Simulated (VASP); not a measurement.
# Al2InAs3 (Imm2) in VASP: single point with PBE

Aim: the single point of Al2InAs3 with PBE.

Program: VASP 6.6.1. These are calculated values, not measurements. Logs are shortened: lines on timing, memory, paths and dates and some standing lists are left out, and cuts for length are marked.

## 1. The cell of the first run

The structure is orthorhombic, space group Imm2 (No. 44). Conventional cell: a = 4.107 Å, b = 12.327 Å, c = 5.820 Å, α = 90.00°, β = 90.00°, γ = 90.00°. Within 3.2 Å of Al (site symmetry m) lie 4 As at 2.45 to 2.47 Å. Within 3.2 Å of As (site symmetry m) lie 3 Al at 2.46 to 2.47 Å and 1 In at 2.64 Å. Within 3.2 Å of As (site symmetry mm2) lie 2 Al at 2.45 Å and 2 In at 2.62 Å. In (site symmetry mm2) has 4 As at 2.62 to 2.64 Å within 3.5 Å.

## 2. Single point, PBE

INCAR

```
SYSTEM = Al2InAs3
  PREC = Accurate
  ENCUT = 520
  EDIFF = 1E-7
  ISMEAR = -1
  SIGMA = 0.02
  LREAL = .False.
  LASPH = .True.
  NELM = 60
  ALGO = Normal
  ISIF = 2
  LWAVE = .False.
  LCHARG = .False.
  GGA = PE
  NBANDS = 26
```

KPOINTS

```
Automatic mesh
0
Gamma
  8 8 8
  0 0 0
```

POSCAR

```
Al2InAs3
1.0
   -2.0534889715      6.1635004519      2.9100849535
    2.0534889715     -6.1635004519      2.9100849535
    2.0534889715      6.1635004519     -2.9100849535
Al As In
2 3 1
Direct
    0.6687869419      0.9999501093      0.6688368327
    0.3311132766     -0.0000498907      0.3311631673
    0.4384200729      0.2632072993      0.1752127735
    0.0879945258      0.2632072993      0.8247872265
    0.7225999364      0.2225999364      0.5000000000
    0.0010852465      0.0010852465      0.0000000000
```

Potentials or basis: VASP PAW PBE potentials, release 64 (Al, As, In_d).

Run with:

```sh
cat potpaw_PBE.64/Al/POTCAR potpaw_PBE.64/As/POTCAR potpaw_PBE.64/In_d/POTCAR > POTCAR
mpirun -np 1 vasp_std > vasp.out
```

OUTCAR:

```text
SYSTEM = Al2InAs3
   PREC = Accurate
   ENCUT = 520
   EDIFF = 1E-7
   ISMEAR = -1
   LREAL = .False.
   LASPH = .True.
   NELM = 60
   ISIF = 2
   GGA = PE

 ion  position               nearest neighbor table
   1  0.669  1.000  0.669-   5 2.45   4 2.46   3 2.47   3 2.47
   2  0.331  1.000  0.331-   5 2.45   3 2.46   4 2.47   4 2.47
   3  0.438  0.263  0.175-   2 2.46   1 2.47   1 2.47   6 2.64
   4  0.088  0.263  0.825-   1 2.46   2 2.47   2 2.47   6 2.64
   5  0.723  0.223  0.500-   1 2.45   2 2.45   6 2.62   6 2.62
   6  0.001  0.001  0.000-   5 2.62   5 2.62   4 2.64   3 2.64

  LATTYP: Found a body centered orthorhombic cell.
 ALAT       =     4.1069779430
 B/A-ratio  =     1.4171417494
 C/A-ratio  =     3.0014772601

  Lattice vectors:

 A1 = (  -2.0534889715,   6.1635004519,  -2.9100849535)
 A2 = (   2.0534889715,   6.1635004519,   2.9100849535)
 A3 = (   2.0534889715,  -6.1635004519,  -2.9100849535)

Analysis of symmetry for initial positions (statically):
=====================================================================
 Subroutine PRICEL returns:
 Original cell was already a primitive cell.

 Routine SETGRP: Setting up the symmetry group for a
 body centered orthorhombic supercell.

 Subroutine GETGRP returns: Found  4 space group operations
 (whereof  4 operations were pure point group operations)
 out of a pool of  8 trial point group operations.

The static configuration has the point symmetry C_2v.

Analysis of symmetry for dynamics (positions and initial velocities):
=====================================================================
 Subroutine PRICEL returns:
 Original cell was already a primitive cell.

 Routine SETGRP: Setting up the symmetry group for a
 body centered orthorhombic supercell.

 Subroutine GETGRP returns: Found  4 space group operations
 (whereof  4 operations were pure point group operations)
 out of a pool of  8 trial point group operations.

The dynamic configuration has the point symmetry C_2v.

 Subroutine INISYM returns: Found  4 space group operations
 (whereof  4 operations are pure point group operations),
 and found     1 'primitive' translations

----------------------------------------------------------------------------------------

                                     Primitive cell

  volume of cell :     147.3281

  direct lattice vectors                    reciprocal lattice vectors
    -2.053488972  6.163500452  2.910084954     0.000000000  0.081122733  0.171816290
     2.053488972 -6.163500452  2.910084954     0.243488038  0.000000000  0.171816290
     2.053488972  6.163500452 -2.910084954     0.243488038  0.081122733  0.000000000

  length of vectors
     7.118577752  7.118577752  7.118577752     0.190004566  0.298005473  0.256646298

  position of ions in fractional coordinates (direct lattice)
     0.668786942  0.999950109  0.668836833
     0.331113277  0.999950109  0.331163167
     0.438420073  0.263207299  0.175212774
     0.087994526  0.263207299  0.824787226
     0.722599936  0.222599936  0.500000000
     0.001085246  0.001085246  0.000000000

  ion indices of the primitive-cell ions
   primitive index   ion index
                 1           1
                 2           2
                 3           3
                 4           4
                 5           5
                 6           6

----------------------------------------------------------------------------------------

 KPOINTS: Automatic mesh

Automatic generation of k-mesh.
 Grid dimensions read from file:
 generate k-points for:    8    8    8

 Generating k-lattice:

  Cartesian coordinates                     Fractional coordinates (reciprocal lattice)
     0.000000000  0.010140342  0.021477036     0.125000000  0.000000000  0.000000000
     0.030436005  0.000000000  0.021477036     0.000000000  0.125000000  0.000000000
     0.030436005  0.010140342  0.000000000     0.000000000  0.000000000  0.125000000

  Length of vectors
     0.023750571  0.037250684  0.032080787

  Shift w.r.t. Gamma in fractional coordinates (k-lattice)
     0.000000000  0.000000000  0.000000000

 Subroutine IBZKPT returns following result:
 ===========================================

 Found     95 irreducible k-points:

 Following reciprocal coordinates:
            Coordinates               Weight
  0.000000  0.000000  0.000000      1.000000
  0.125000  0.000000 -0.000000      4.000000
  0.250000  0.000000 -0.000000      4.000000
  0.375000  0.000000  0.000000      4.000000
  0.500000  0.000000 -0.000000      2.000000
  0.000000  0.125000  0.000000      4.000000
[... 16 lines left out ...]
  0.125000  0.375000  0.000000      8.000000
  0.250000  0.375000  0.000000      8.000000
 [... further k-points ...]
   k-points           NKPTS =     95   k-points in BZ     NKDIM =     95   number of bands    NBANDS=     26
   number of dos      NEDOS =    301   number of ions     NIONS =      6
   total plane-waves  NPLWV = 157464
   dimension x,y,z NGX =    54 NGY =   54 NGZ =   54
   dimension x,y,z NGXF=   108 NGYF=  108 NGZF=  108
   ions per type =               2   3   1
   NGX,Y,Z   is equivalent  to a cutoff of  12.61, 12.61, 12.61 a.u.
   NGXF,Y,Z  is equivalent  to a cutoff of  25.22, 25.22, 25.22 a.u.
 SYSTEM =  Al2InAs3
   PREC   = accura    normal or accurate (medium, high low for compatibility)
   ISTART =      0    job   : 0-new  1-cont  2-samecut
   ICHARG =      2    charge: 1-file 2-atom 10-const
   ISPIN  =      1    spin polarized calculation?
   LNONCOLLINEAR =      F non collinear calculations
   LSORBIT =      F    spin-orbit coupling
   LASPH  =      T    aspherical Exc in radial PAW
   ENCUT  =  520.0 eV  38.22 Ry    6.18 a.u.  13.24 13.24 13.24*2*pi/ulx,y,z
   NELM   =     60;   NELMIN=  2; NELMDL= -5     # of ELM steps
   EDIFF  = 0.1E-06   stopping-criterion for ELM
   LREAL  =      F    real-space projection
   EDIFFG = 0.1E-05   stopping-criterion for IOM
   NSW    =      0    number of steps for IOM
   IBRION =     -1    ionic relax: 0-MD 1-quasi-New 2-CG
   NFREE  =      0    steps in history (QN), initial steepest desc. (CG)
   ISIF   =      2    stress and relaxation
   ISYM   =      2    0-nonsym 1-usesym 2-fastsym
   POTIM  = 0.5000    time-step for ionic-motion
   TEBEG  =    0.0;   TEEND  =   0.0 temperature during run
   PSTRESS=    0.0 pullay stress
   NELECT =      34.0000    total number of electrons
   NUPDOWN=      -1.0000    fix difference up-down
   EMIN   =  10.00;   EMAX   =-10.00  energy-range for DOS
   EFERMI =   0.00;   METHOD = LEGACY
   ISMEAR =    -1;   SIGMA  =   0.02  broadening in eV -4-tet -1-fermi 0-gaus
   EFERMI_NEDOS =   21; number of points for ismear=-14 and -15
   IALGO  =     38    algorithm
   IMIX   =      4    mixing-type and parameters
     AMIX     =   0.40;   BMIX     =  1.00
     AMIX_MAG =   1.60;   BMIX_MAG =  1.00
  volume/ion in A,a.u.               =      24.55       165.70
  Fermi-wavevector in a.u.,A,eV,Ry     =   1.004167  1.897601 13.719456  1.008352
  Thomas-Fermi vector in A             =   2.136766
   LORBIT       =      0    0 simple, 1 ext, 2 COOP (PROOUT), +10 PAW based schemes
   GGA     = PE    functional components
   LHFCALC =     F    Hartree Fock is set to
   AEXX    =    0.0000 exact exchange contribution
   IVDW    =     0    specifies the selected vdW correction
   LEPSILON=     F    determine dielectric tensor
   LRPA    =     F    only Hartree local field effects (RPA)
 non-spin polarized calculation
  energy-cutoff  :      520.00
  volume of cell :      147.33
 maximum number of plane-waves:      3995
 NGX is ok and might be reduce to    54
   NGX = 27   NGY = 27   NGZ = 27

 number of electron      33.9999999 magnetization

 Free energy of the ion-electron system (eV)
  ---------------------------------------------------
  ext. energy  EPLUGINS =         0.00000000
  ---------------------------------------------------
  free energy    TOTEN  =       -26.42460071 eV

  energy without entropy =      -26.42460071  energy(sigma->0) =      -26.42460071

 E-fermi :   4.4957     XC(G=0):  -9.0367

 val. band max:        4.0861913197   @ k =   0.0000   0.0000   0.0000
 cond. band min:       5.1661085761   @ k =   0.0000   0.0000   0.0000
 fundamental gap:      1.0799172564
 Fermi energy:         4.4956711194

 k-point     1 :       0.0000    0.0000    0.0000
  band No.  band energies     occupation
      1     -10.1710      2.00000
      2     -10.1141      2.00000
      3     -10.0726      2.00000
      4     -10.0003      2.00000
      5      -9.9922      2.00000
      6      -7.7623      2.00000
[... 18 lines left out ...]
     25      10.3123      0.00000
     26      10.9989      0.00000

 k-point     2 :       0.1250    0.0000   -0.0000
  band No.  band energies     occupation
      1     -10.1716      2.00000
      2     -10.1149      2.00000
      3     -10.0728      2.00000
      4      -9.9998      2.00000
      5      -9.9922      2.00000
      6      -7.6996      2.00000
[... 18 lines left out ...]
     25       9.8272      0.00000
     26      10.3507      0.00000

 k-point     3 :       0.2500    0.0000   -0.0000
  band No.  band energies     occupation
      1     -10.1728      2.00000
      2     -10.1168      2.00000
      3     -10.0730      2.00000
      4      -9.9988      2.00000
      5      -9.9921      2.00000
      6      -7.5160      2.00000
[... 18 lines left out ...]
     25       9.1853      0.00000
     26       9.5095      0.00000

 k-point     4 :       0.3750    0.0000    0.0000
  band No.  band energies     occupation
      1     -10.1739      2.00000
      2     -10.1189      2.00000
      3     -10.0733      2.00000
      4      -9.9977      2.00000
      5      -9.9921      2.00000
      6      -7.2265      2.00000
[... 18 lines left out ...]
     25       9.4691      0.00000
     26       9.5611      0.00000
[... 496 lines left out ...]
      1     -10.1886      2.00000
      2     -10.1105      2.00000
      3     -10.0821      2.00000
      4     -10.0118      2.00000
      5      -9.9819      2.00000
      6      -6.6475      2.00000
[... 18 lines left out ...]
     25      10.5953      0.00000
     26      10.7314      0.00000

 k-point    23 :       0.1250    0.3750    0.0000
  band No.  band energies     occupation
      1     -10.1897      2.00000
      2     -10.1111      2.00000
      3     -10.0817      2.00000
      4     -10.0117      2.00000
      5      -9.9816      2.00000
      6      -6.4682      2.00000
[... 18 lines left out ...]
     25       9.5808      0.00000
     26      10.3239      0.00000

 k-point    24 :       0.2500    0.3750    0.0000
  band No.  band energies     occupation
      1     -10.1889      2.00000
      2     -10.1108      2.00000
      3     -10.0813      2.00000
      4     -10.0118      2.00000
      5      -9.9820      2.00000
      6      -6.3709      2.00000
[... 18 lines left out ...]
     25       9.3457      0.00000
     26       9.8151      0.00000

 [... further k-points ...]
[... 5 lines left out ...]
  --------------------------------------------------------------------------------------
  -------------------------------------------------------------------------------------
  Total        1.9033164      1.8954670      1.9086917      0.0000000      0.0000000      0.0000000
  in kB       20.6983682     20.6130070     20.7568235      0.0000000      0.0000000      0.0000000
  external PRESSURE =      20.6893996 kB  Pullay stress =       0.0000000 kB

 VOLUME and BASIS-vectors are now :
 -----------------------------------------------------------------------------
  energy-cutoff  :      520.00
  volume of cell :      147.33
      direct lattice vectors                 reciprocal lattice vectors
    -2.053488972  6.163500452  2.910084954     0.000000000  0.081122733  0.171816290
     2.053488972 -6.163500452  2.910084954     0.243488038  0.000000000  0.171816290
     2.053488972  6.163500452 -2.910084954     0.243488038  0.081122733  0.000000000

 POSITION                                       TOTAL-FORCE (eV/Angst)
 -----------------------------------------------------------------------------------
      2.05349      2.08125      2.90979         0.000000      0.002748     -0.012073
      2.05349     -2.08125      2.90979         0.000000     -0.002748     -0.012073
     -0.00000      2.15985      1.53191        -0.000000      0.018433      0.026537
      2.05349      4.00365     -1.37817         0.000000     -0.018433      0.026537
      0.00000      6.16350      1.29557        -0.000000     -0.000000     -0.047207
      0.00000      0.00000      0.00632        -0.000000     -0.000000      0.018279
 -----------------------------------------------------------------------------------
    total drift:                               -0.000000     -0.000000     -0.000178

  FREE ENERGIE OF THE ION-ELECTRON SYSTEM (eV)
  ---------------------------------------------------
  free  energy   TOTEN  =       -26.4246007050 eV

  energy  without entropy=      -26.4246007050  energy(sigma->0) =      -26.42460071
```

It took 16 min on 1 thread of Intel Xeon Platinum 8259CL at 2.50GHz (Skylake/Cascade Lake), shared host; peak memory 0.64 GiB.

What came out:

| Item | Value |
| --- | --- |
| Free energy | -26.4246 eV |
| Pressure | 2.1 GPa |
| Largest force | 0.047 eV/Å |
| Band gap on the k mesh | 1.08 eV, direct |

Forces on the atoms (eV/Å):
```
Al   0.000  0.003 -0.012
Al   0.000 -0.003 -0.012
As   0.000  0.018  0.027
As   0.000 -0.018  0.027
As   0.000  0.000 -0.047
In   0.000  0.000  0.018
```

Caveat: spin-orbit coupling is left out, which moves the levels of the heavy elements. A k mesh can miss the band edges.
